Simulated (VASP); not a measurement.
Wanted: the native input for a VASP 6.6.1 run.

| Item | Value |
| --- | --- |
| Task | single point |
| Functional | r2SCAN |
| Potentials or basis | VASP PAW PBE potentials, release 64 (Ta_pv, H) |
| Cutoff | 520 eV |
| k mesh | 10 × 10 × 10 |
| Occupations | methfessel-paxton, width 0.05 eV |
| Spin | no spin polarisation |
| Dipole correction | no |
| Further INCAR settings | ALGO = Normal; EDIFF = 1e-06; NBANDS = 18 |

Ta2H:

```
Ta H
1.0
     3.37244    0.00000    0.00000
     0.00000    3.37244    0.00000
     0.00000    0.00000    3.41011
Ta H
2 1
Direct
  0.50000 0.00000 0.74132
  0.00000 0.50000 0.25868
  0.00000 0.00000 0.00000
```

The input as run:

POSCAR

```
Ta2H
1.0
    3.3724355200      0.0000000000      0.0000000000
    0.0000000000      3.3724355200      0.0000000000
    0.0000000000      0.0000000000      3.4101116400
Ta H
2 1
Direct
    0.5000000000      0.0000000000      0.7413226200
    0.0000000000      0.5000000000      0.2586773800
    0.0000000000      0.0000000000      0.0000000000
```

INCAR.step1

```
SYSTEM = Ta2H
PREC     = Accurate       ! precision mode
ENCUT    = 520            ! plane-wave cutoff, eV
ISMEAR   = 1              ! smearing method
SIGMA    = 0.05           ! smearing width, eV
LREAL    = .False.        ! projectors in reciprocal space
LASPH    = .True.         ! aspherical terms in the spheres
NELM     = 100            ! most SCF steps
NBANDS   = 18             ! bands
GGA      = PE             ! functional
ALGO     = Normal         ! electronic algorithm
EDIFF    = 1E-4           ! SCF threshold, eV
LWAVE    = .True.         ! write WAVECAR
LCHARG   = .False.        ! write CHGCAR
```

INCAR.step2

```
SYSTEM = Ta2H
PREC     = Accurate       ! precision mode
ENCUT    = 520            ! plane-wave cutoff, eV
EDIFF    = 1E-6           ! SCF threshold, eV
ISMEAR   = 1              ! smearing method
SIGMA    = 0.05           ! smearing width, eV
LREAL    = .False.        ! projectors in reciprocal space
LASPH    = .True.         ! aspherical terms in the spheres
NELM     = 100            ! most SCF steps
ALGO     = Normal         ! electronic algorithm
ISIF     = 2              ! what is computed and relaxed
LWAVE    = .False.        ! write WAVECAR
LCHARG   = .False.        ! write CHGCAR
METAGGA  = R2SCAN         ! meta-GGA
LMIXTAU  = .True.       
NBANDS   = 18             ! bands
ISTART   = 1
```

KPOINTS

```
regular mesh
0
Gamma
  10 10 10
  0 0 0
```

Potentials or basis: VASP PAW PBE potentials, release 64 (Ta_pv, H).

Launch:

```sh
$ cat potpaw_PBE.64/Ta_pv/POTCAR potpaw_PBE.64/H/POTCAR > POTCAR
$ cp INCAR.step1 INCAR
$ mpirun -np 1 vasp_std > vasp.out
$ cp INCAR.step2 INCAR
$ mpirun -np 1 vasp_std > vasp.out
```

It gave:

```
Pressure               : -0.3 GPa
Largest force          : 0.039 eV/Å
Band gap on the k mesh : zero (an odd number of electrons rules out a gap without spin polarisation)
```

Caveat: the PAW data sets were made with another functional, which shifts forces and pressure a little; spin-orbit coupling is left out, which moves the levels of the heavy elements.

Run time: 3.6 min on 1 thread of Intel(R) Xeon(R) Platinum 8259CL CPU @ 2.50GHz (Skylake/Cascade Lake) (shared host), peak memory 0.22 GiB.
